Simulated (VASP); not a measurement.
# AlNi (P4/mmm) in VASP: notebook

AlNi is run at these levels: PBE; tasks: elastic constants, single point.

All numbers are computed with VASP 6.6.1; they aren't measurements. Logs are shortened: lines on timing, memory, paths and dates and some standing lists are left out, and cuts for length are marked.

## Step 1: The cell of the first run

The typed cell holds 2 atoms: a = 2.894 Å, b = 2.894 Å, c = 2.895 Å, α = 90.00°, β = 90.00°, γ = 90.00°.

## Step 2: Elastic constants, PBE

INCAR reads:

```
SYSTEM = AlNi
ALGO = Fast
EDIFF = 1E-8
ENCUT = 600
GGA = PE
IBRION = 6
ISIF = 3
ISMEAR = -1
LASPH = .True.
LCHARG = .False.
LREAL = .False.
LWAVE = .False.
NBANDS = 14
NELM = 100
NFREE = 2
NSW = 1
POTIM = 0.015
PREC = Accurate
SIGMA = 0.15
```

KPOINTS reads:

```
k-points
0
Gamma
  5 5 4
  0 0 0
```

POSCAR reads:

```
AlNi
1.0
    2.0460877257     -2.0460877257      0.0000000000
    2.0460877257      2.0460877257      0.0000000000
    0.0000000000      0.0000000000      2.8954166639
Al Ni
1 1
Direct
    0.0000000000      0.0000000000      0.0000000000
    0.5000000000      0.5000000000      0.5000000000
```

Potentials or basis: VASP PAW PBE potentials, release 64 (Al, Ni).

On the command line:

```
cat potpaw_PBE.64/Al/POTCAR potpaw_PBE.64/Ni/POTCAR > POTCAR
mpirun -np 1 vasp_std > vasp.out
```

OUTCAR:

```text
SYSTEM = AlNi
   EDIFF = 1E-8
   ENCUT = 600
   GGA = PE
   IBRION = 6
   ISIF = 3
   ISMEAR = -1
   LASPH = .True.
   LREAL = .False.
   NELM = 100
   NFREE = 2
   NSW = 1
   POTIM = 0.015
   PREC = Accurate

 ion  position               nearest neighbor table
   1  0.000  0.000  0.000-   2 2.51   2 2.51   2 2.51   2 2.51   2 2.51   2 2.51   2 2.51   2 2.51

   2  0.500  0.500  0.500-   1 2.51   1 2.51   1 2.51   1 2.51   1 2.51   1 2.51   1 2.51   1 2.51

  LATTYP: Found a simple tetragonal cell.
 ALAT       =     2.8936050115
 C/A-ratio  =     1.0006260884

  Lattice vectors:

 A1 = (   2.0460877257,  -2.0460877257,   0.0000000000)
 A2 = (   2.0460877257,   2.0460877257,   0.0000000000)
 A3 = (   0.0000000000,   0.0000000000,   2.8954166639)

Analysis of symmetry for initial positions (statically):
=====================================================================
 Subroutine PRICEL returns:
 Original cell was already a primitive cell.

 Routine SETGRP: Setting up the symmetry group for a
 simple tetragonal supercell.

 Subroutine GETGRP returns: Found 16 space group operations
 (whereof 16 operations were pure point group operations)
 out of a pool of 16 trial point group operations.

The static configuration has the point symmetry D_4h.

Analysis of symmetry for dynamics (positions and initial velocities):
=====================================================================
 Subroutine PRICEL returns:
 Original cell was already a primitive cell.

 Routine SETGRP: Setting up the symmetry group for a
 simple tetragonal supercell.

 Subroutine GETGRP returns: Found 16 space group operations
 (whereof 16 operations were pure point group operations)
 out of a pool of 16 trial point group operations.

The dynamic configuration has the point symmetry D_4h.

 Subroutine INISYM returns: Found 16 space group operations
 (whereof 16 operations are pure point group operations),
 and found     1 'primitive' translations

----------------------------------------------------------------------------------------

                                     Primitive cell

  volume of cell :      24.2432

  direct lattice vectors                    reciprocal lattice vectors
     2.046087726 -2.046087726  0.000000000     0.244368799 -0.244368799  0.000000000
     2.046087726  2.046087726  0.000000000     0.244368799  0.244368799  0.000000000
     0.000000000  0.000000000  2.895416664     0.000000000  0.000000000  0.345373435

  length of vectors
     2.893605011  2.893605011  2.895416664     0.345589670  0.345589670  0.345373435

  position of ions in fractional coordinates (direct lattice)
     0.000000000  0.000000000  0.000000000
     0.500000000  0.500000000  0.500000000

  ion indices of the primitive-cell ions
   primitive index   ion index
                 1           1
                 2           2

----------------------------------------------------------------------------------------

 KPOINTS: k-points

Automatic generation of k-mesh.
 Grid dimensions read from file:
 generate k-points for:    5    5    4

 Generating k-lattice:

  Cartesian coordinates                     Fractional coordinates (reciprocal lattice)
     0.048873760 -0.048873760  0.000000000     0.200000000  0.000000000  0.000000000
     0.048873760  0.048873760  0.000000000     0.000000000  0.200000000  0.000000000
     0.000000000  0.000000000  0.086343359     0.000000000  0.000000000  0.250000000

  Length of vectors
[... 104 lines left out ...]
  --------------------------------------------------------------------------------------
  -------------------------------------------------------------------------------------
  Total        0.1412295      0.1412295     -0.3126878      0.0000000      0.0000000      0.0000000
  in kB        9.3335391      9.3335391    -20.6648331      0.0000000      0.0000000      0.0000000
  external PRESSURE =      -0.6659183 kB  Pullay stress =       0.0000000 kB
[... 89 lines left out ...]
  FREE ENERGIE OF THE ION-ELECTRON SYSTEM (eV)
  ---------------------------------------------------
  free  energy   TOTEN  =       -10.5826388930 eV

  energy  without entropy=      -10.5218444612  energy(sigma->0) =      -10.55224168

 E-fermi :  10.0608     XC(G=0): -12.0534

 val. band max:       10.0050912592   @ k =   0.4000   0.2000   0.2500
 cond. band min:      10.4135854546   @ k =   0.4000   0.4000   0.2500
 fundamental gap:      0.4084941954
 Fermi energy:        10.0607681193

 k-point     1 :       0.0000    0.0000    0.0000
  band No.  band energies     occupation
      1      -1.1039      2.00000
      2       6.8220      2.00000
      3       6.8463      2.00000
      4       8.4968      1.99994
      5       8.5459      1.99992
      6       8.5459      1.99992
      7      15.3779      0.00000
      8      15.3779      0.00000
      9      15.9004      0.00000
     10      18.1189      0.00000
     11      18.2308      0.00000
     12      23.8253      0.00000
     13      31.0711      0.00000
     14      31.1053      0.00000
[... 275 lines left out ...]
      1       5.6510      2.00000
      2       6.0464      2.00000
      3       6.1199      2.00000
      4       8.6952      1.99978
      5       8.8688      1.99929
      6      10.4962      0.10399
      7      10.8213      0.01248
      8      12.7616      0.00000
      9      13.9073      0.00000
     10      14.6742      0.00000
     11      15.4428      0.00000
     12      16.8606      0.00000
     13      19.3931      0.00000
     14      35.0762      0.00000

[... ionic steps 4 to 18 ...]

--------------------------------------- Ionic step       19  -------------------------------------------

 number of electron      13.0000008 magnetization

------------------------ aborting loop because EDIFF is reached ----------------------------------------
[... 67 lines left out ...]
--------------------------------------- Ionic step       21  -------------------------------------------

 number of electron      13.0000009 magnetization

 Free energy of the ion-electron system (eV)
  ---------------------------------------------------
  ext. energy  EPLUGINS =         0.00000000
  ---------------------------------------------------
  free energy    TOTEN  =       -10.58973090 eV

  energy without entropy =      -10.52889050  energy(sigma->0) =      -10.55931070

 E-fermi :   9.8867     XC(G=0): -11.9810

 val. band max:        9.8362151652   @ k =   0.4000   0.2000   0.2500
 cond. band min:      10.2399306415   @ k =   0.4000   0.4000   0.2500
 fundamental gap:      0.4037154763
 Fermi energy:         9.8867422522

 k-point     1 :       0.0000    0.0000    0.0000
  band No.  band energies     occupation
      1      -1.1922      2.00000
      2       6.7051      2.00000
      3       6.7074      2.00000
      4       8.3593      1.99992
      5       8.3593      1.99992
      6       8.3593      1.99992
      7      15.2739      0.00000
      8      15.2951      0.00000
      9      15.2951      0.00000
     10      17.9304      0.00000
     11      17.9348      0.00000
     12      23.3447      0.00000
     13      30.6081      0.00000
     14      30.6098      0.00000
[... 316 lines left out ...]
  FREE ENERGIE OF THE ION-ELECTRON SYSTEM (eV)
  ---------------------------------------------------
  free  energy   TOTEN  =       -10.5897309046 eV

  energy  without entropy=      -10.5288904983  energy(sigma->0) =      -10.55931070

 INTERNAL STRAIN TENSORS FROM STRAINED CELLS
 ============================================

 INTERNAL STRAIN TENSOR FOR ION    1 for displacements in x,y,z  (eV/Angst):
          X           Y           Z          XY          YZ          ZX
  --------------------------------------------------------------------------------
  x    -0.00000    -0.00000    -0.00000    -0.00000    -0.00000    -0.00000
  y     0.00000     0.00000    -0.00000     0.00000     0.00000     0.00000
  z     0.00000     0.00000     0.00000     0.00000     0.00000     0.00000

 INTERNAL STRAIN TENSORS FROM DISPLACED ATOMS
 ============================================

 INTERNAL STRAIN TENSOR FOR ION    1 for displacements in x,y,z  (eV/Angst):
          X           Y           Z          XY          YZ          ZX
  --------------------------------------------------------------------------------
  x     0.00000     0.00000     0.00000     0.00000     0.00000     0.00000
  y     0.00000     0.00000     0.00000     0.00000     0.00000     0.00000
  z     0.00000     0.00000     0.00000     0.00000     0.00000     0.00000

 INTERNAL STRAIN TENSOR FOR ION    2 for displacements in x,y,z  (eV/Angst):
          X           Y           Z          XY          YZ          ZX
  --------------------------------------------------------------------------------
  x     0.00000     0.00000     0.00000     0.00000     0.00000     0.00000
  y     0.00000     0.00000     0.00000     0.00000     0.00000     0.00000
  z     0.00000     0.00000     0.00000     0.00000     0.00000     0.00000

 Eigenvectors and eigenvalues of the dynamical matrix
 ----------------------------------------------------

   1 f  =    8.691847 THz    54.612483 2PiTHz  289.928794 cm-1    35.946573 meV
             X         Y         Z           dx          dy          dz
      0.000000  0.000000  0.000000    -0.827537    0.000000    0.000000
      2.046088  0.000000  1.447708     0.561411    0.000000    0.000000
[... 21 lines left out ...]
   6 f/i=    0.003414 THz     0.021454 2PiTHz    0.113894 cm-1     0.014121 meV
             X         Y         Z           dx          dy          dz
      0.000000  0.000000  0.000000     0.000000    0.000000    0.561520
      2.046088  0.000000  1.447708     0.000000    0.000000    0.827463

--------------------------------------------------------------------------------------------------------

 ELASTIC MODULI CONTR FROM IONIC RELAXATION (kBar)
 Direction    XX          YY          ZZ          XY          YZ          ZX
 --------------------------------------------------------------------------------
 XX           0.0000      0.0000      0.0000      0.0000      0.0000      0.0000
 YY           0.0000      0.0000      0.0000      0.0000      0.0000      0.0000
 ZZ           0.0000      0.0000      0.0000      0.0000      0.0000      0.0000
 XY           0.0000      0.0000      0.0000      0.0000      0.0000      0.0000
 YZ           0.0000      0.0000      0.0000      0.0000      0.0000      0.0000
 ZX           0.0000      0.0000      0.0000      0.0000      0.0000      0.0000
 --------------------------------------------------------------------------------

 TOTAL ELASTIC MODULI (kBar)
 Direction    XX          YY          ZZ          XY          YZ          ZX
 --------------------------------------------------------------------------------
 XX        2937.0408    685.1911   1144.6755      0.0000     -0.0000      0.0000
 YY         685.1911   2937.0408   1144.6755      0.0000     -0.0000      0.0000
 ZZ        1144.6755   1144.6755   2442.6144      0.0000      0.0000     -0.0000
 XY           0.0000      0.0000      0.0000    329.0969      0.0000      0.0000
 YZ          -0.0000     -0.0000      0.0000      0.0000   1201.3714      0.0000
 ZX           0.0000      0.0000     -0.0000      0.0000      0.0000   1201.3715
 --------------------------------------------------------------------------------
```

Run time: 70 s. Hardware: 1 thread of Intel Xeon 6975P-C (Granite Rapids), shared host; peak memory 0.17 GiB.

Results:

```
Voigt bulk modulus            : 158 GPa
Highest phonon frequency at Γ : 290 cm⁻¹
```

Phonon frequencies in cm⁻¹ (negative: imaginary):
| q point | frequencies |
| --- | --- |
| (0.000, 0.000, 0.000) | 0 0 0 288 290 290 |

Elastic tensor in Voigt notation (GPa, in the Cartesian axes of the cell as first typed):
```
295  69 114   0   0   0
 69 295 114   0   0   0
114 114 242   0   0   0
  0   0   0 120   0   0
  0   0   0   0 120   0
  0   0   0   0   0  33
```

Clamped-ion elastic tensor (GPa):
```
295  69 114   0   0   0
 69 295 114   0   0   0
114 114 242   0   0   0
  0   0   0 120   0   0
  0   0   0   0 120   0
  0   0   0   0   0  33
```

On the elastic constants: the pressures along x, y and z are 0.93, 0.93 and −2.1 GPa, from the first "in kB" line of OUTCAR. VASP's IBRION = 6 tables leave the pressure out of the nine constants of the upper-left block (C11, C12, …, C33). This is a convention, and it matters only for a stressed cell: the moduli and the test of stability need the slopes of stress against strain, which include it. So each of those nine had the mean of the pressures along its two axes added, and the others, such as C44, are unchanged. For a stress that isn't hydrostatic this is approximate, and the constants may still be off by about 3 GPa. That makes C11 295 GPa in place of 294, and the Voigt bulk modulus 158 GPa in place of 159. The table in the OUTCAR excerpt is as VASP printed it.

Caveat: the k points lie up to 0.54 Å⁻¹ apart.

## Step 3: Single point, PBE

POSCAR reads:

```
AlNi
1.0
    2.0428069415     -2.0428126720      0.0000000000
    2.0428069415      2.0428126720      0.0000000000
    0.0000000000      0.0000000000      2.9011416492
Al Ni
1 1
Direct
    0.0000000000      0.0000000000      0.0000000000
    0.5000000000      0.5000000000      0.5000000000
```

INCAR.step1 reads:

```
PREC = Accurate
ENCUT = 520
EDIFF = 1E-6
ISMEAR = 0
SIGMA = 0.1
LREAL = F
LASPH = T
NELM = 100
ALGO = Fast
ISIF = 2
LWAVE = F
LCHARG = T
LMAXMIX = 4
GGA = PE
NBANDS = 14
```

KPOINTS.step1 reads:

```
regular mesh
0
Gamma
  16 16 14
```

INCAR.step2 reads:

```
PREC = Accurate
ENCUT = 520
EDIFF = 1E-6
ISMEAR = -5
SIGMA = 0.1
LREAL = F
LASPH = T
NELM = 100
ALGO = Fast
ISIF = 2
LWAVE = F
LCHARG = F
LMAXMIX = 4
GGA = PE
LORBIT = 11
NBANDS = 14
NEDOS = 2001
ICHARG = 11
```

KPOINTS.step2 reads:

```
regular mesh
0
Gamma
  24 24 21
```

Potentials or basis: VASP PAW PBE potentials, release 64 (Al, Ni).

On the command line:

```
cat potpaw_PBE.64/Al/POTCAR potpaw_PBE.64/Ni/POTCAR > POTCAR
cp INCAR.step1 INCAR
cp KPOINTS.step1 KPOINTS
mpirun -np 1 vasp_std > vasp.out
cp INCAR.step2 INCAR
cp KPOINTS.step2 KPOINTS
mpirun -np 1 vasp_std > vasp.out
```

Run time: 5.1 min. Hardware: 1 thread of Intel Xeon 8259CL, shared host; peak memory 0.47 GiB.

The run converged. Its results:

* Valence electrons inside the program's atomic spheres: Al 0.79; Ni 9.44

Levels at points of the mesh, in eV from the Fermi level:
```
           k point  band 3  band 4  band 5  band 6  band 7  band 8  band 9  band 10  band 11  band 12
(0.00, 0.00, 0.00)   -3.17   -1.52   -1.52   -1.51    5.35    5.49    5.49     8.07     8.10    13.52
(0.50, 0.00, 0.00)   -2.70   -2.22   -2.20   -1.43   -0.63    8.26    9.87    10.01    10.69    10.81
(0.50, 0.50, 0.00)   -2.83   -2.83   -2.05   -2.05   -0.99    1.49    2.43    12.07    14.97    14.97
```

Caveat: tetrahedron occupations give inexact forces and stress in metals. Spin polarisation is off, so any magnetic state and its effect on volume and gap are missing.

## Step 4: Elastic constants, PBE

INCAR reads:

```
PREC     = Accurate       # precision mode
ENCUT    = 600            # plane-wave cutoff, eV
EDIFF    = 1E-8           # SCF threshold, eV
ISMEAR   = -1             # smearing method
SIGMA    = 0.15           # smearing width, eV
LREAL    = F              # projectors in reciprocal space
LASPH    = T              # aspherical terms in the spheres
NELM     = 100            # most SCF steps
ALGO     = Fast           # electronic algorithm
ISIF     = 3              # what is computed and relaxed
LWAVE    = F              # write WAVECAR
LCHARG   = F              # write CHGCAR
GGA      = PE             # functional
IBRION   = 6              # ionic algorithm
NFREE    = 2            
POTIM    = 0.015          # step
NSW      = 1              # ionic steps
```

KPOINTS reads:

```
regular mesh
0
Gamma
  16 16 14
```

POSCAR reads:

```
AlNi
1.0
    2.0460877322     -2.0460877322      0.0000000000
    2.0460877322      2.0460877322      0.0000000000
    0.0000000000      0.0000000000      2.8954166534
Al Ni
1 1
Direct
    0.0000000000      0.0000000000      0.0000000000
    0.5000000000      0.5000000000      0.5000000000
```

On the command line:

```
cat potpaw_PBE.64/Al/POTCAR potpaw_PBE.64/Ni/POTCAR > POTCAR
mpirun -np 1 vasp_std > vasp.out
```

Run time: 65 min. Hardware: 1 thread of Oxide Virtual Turin-like, shared host; peak memory 0.65 GiB.

It converged, with:

```
Voigt bulk modulus            : 158 GPa
Highest phonon frequency at Γ : 289 cm⁻¹
```

Phonon frequencies in cm⁻¹ (negative: imaginary):
```csv
q point,frequencies
"(0.000, 0.000, 0.000)",0 0 0 289 289 289
```

Elastic tensor in Voigt notation (GPa, in the Cartesian axes of the cell as first typed):
```
286  52 135   0   0   0
 52 286 135   0   0   0
135 135 205   0   0   0
  0   0   0 117   0   0
  0   0   0   0 117   0
  0   0   0   0   0  34
```

Clamped-ion elastic tensor (GPa):
```
286  52 135   0   0   0
 52 286 135   0   0   0
135 135 205   0   0   0
  0   0   0 117   0   0
  0   0   0   0 117   0
  0   0   0   0   0  34
```

Spin polarisation is off, so any magnetic state and its effect on volume and gap are missing.
